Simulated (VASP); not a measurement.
Set up this calculation in VASP 6.6.1, as the native input.

* Task: single point
* Functional: PBE
* Potentials or basis: VASP PAW PBE potentials, release 64 (Co, C)
* Cutoff: 520 eV
* k mesh: 12 × 12 × 8
* Occupations: gaussian, width 0.1 eV
* Spin: no spin polarisation
* Dipole correction: no
* Further INCAR settings: ALGO = Normal; EDIFF = 1e-06; NBANDS = 26

The structure of Co3C2 lies in POSCAR:

```
Co3C2
1.0
    3.1390665823      0.0000000000      0.0000000000
   -1.5695332911      2.7185114045      0.0000000000
    0.0000000000      0.0000000000      5.0228793551
Co C
3 2
Direct
    0.0000000000      0.0000000000      0.0000000000
    0.3333333333      0.6666666667      0.6615888121
    0.6666666667      0.3333333333      0.3384111879
    0.3333333333      0.6666666667      0.2427971314
    0.6666666667      0.3333333333      0.7572028686
```

The input as run:

INCAR

```
SYSTEM = Co3C2
PREC = Accurate
ENCUT = 520
EDIFF = 1E-6
ISMEAR = 0
SIGMA = 0.1
LREAL = .False.
LASPH = .True.
NELM = 80
ALGO = Normal
ISIF = 2
LWAVE = .False.
LCHARG = .False.
GGA = PE
NBANDS = 26
```

KPOINTS

```
regular mesh
0
Gamma
  12 12 8
  0 0 0
```

Potentials or basis: VASP PAW PBE potentials, release 64 (Co, C).

Launch:

```bash
$ cat potpaw_PBE.64/Co/POTCAR potpaw_PBE.64/C/POTCAR > POTCAR
$ mpirun -np 1 vasp_std > vasp.out
```

Results of the run:

The pressure is 0.0 GPa, the largest force is 0.030 eV/Å and the band gap on the k mesh is zero (an odd number of electrons rules out a gap without spin polarisation).

Caveat: the run has no spin polarisation.

Run time: 80 s on 1 thread of Intel(R) Xeon(R) 6975P-C (Granite Rapids) (shared host), peak memory 0.25 GiB.
